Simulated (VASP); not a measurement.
Here is a VASP 6.6.1 calculation.

INCAR

```
PREC = Accurate
ENCUT = 520
EDIFF = 1E-6
ISMEAR = 0
SIGMA = 0.05
LREAL = F
LASPH = T
NELM = 120
ALGO = Normal
ISIF = 2
LWAVE = F
LCHARG = T
GGA = PS
LELF = T
LVHAR = T
NBANDS = 40
GGA_COMPAT = F
```

The input KPOINTS:

```
regular mesh
0
Gamma
  4 4 4
```

The input POSCAR:

```
Si4O7
1.0
    5.0280710683      0.0000000000      0.0000000000
    0.0000000000      5.0280710683      0.0000000000
    0.0000000000      0.0000000000      7.0088699743
Si O
4 7
Direct
    0.2980688188      0.2980688188      0.0000000000
    0.2019311812      0.7980688188      0.2500000000
    0.7019311812      0.7019311812      0.5000000000
    0.7980688188      0.2019311812      0.7500000000
    0.3980464015      0.7395636083      0.4283767439
    0.7604363917      0.8980464015      0.6783767439
    0.6019535985      0.2604363917      0.9283767439
    0.7395636083      0.3980464015      0.5716232561
    0.8980464015      0.7604363917      0.3216232561
    0.2630454896      0.6644535985      0.0582790701
    0.1019535985      0.2395636083      0.8216232561
```

Potentials or basis: VASP PAW PBE potentials, release 64 (Si, O).

Run with:

```sh
$ cat potpaw_PBE.64/Si/POTCAR potpaw_PBE.64/O/POTCAR > POTCAR
$ mpirun -np 1 vasp_std > vasp.out
```

**Question.** Estimate the band gap on the k mesh.

**Answer.** 2.11 eV.

**Question.** What does it give for the pressure?

**Answer.** -0.8 GPa.

**Question.** What does it give for the largest force?

**Answer.** 5.519 eV/Å.

Forces on the atoms (eV/Å):
```
Si  -0.716  0.467  2.473
Si  -0.304  3.278  1.155
Si   0.119 -0.002  0.341
Si   0.066 -0.083  0.035
O   -0.155  0.044  0.051
O   -0.018 -0.012 -0.094
O    0.198  0.276 -0.106
O   -0.046  0.069 -0.145
O    0.004  0.070 -0.019
O    0.941 -4.365 -3.244
O   -0.090  0.257 -0.446
```

Caveat: the cell differs from its parent crystal (atoms taken out, atom 10 moved -0.125 of the way to it and +0.000 Å across, host rigid); the PAW data sets were made with another functional, which shifts forces and pressure a little.

Timing: the PBEsol single point behind this (11 atoms in its input) took 5.2 min on one MPI rank of virtual AMD Turin. The machine was shared with other jobs, which can slow a run.
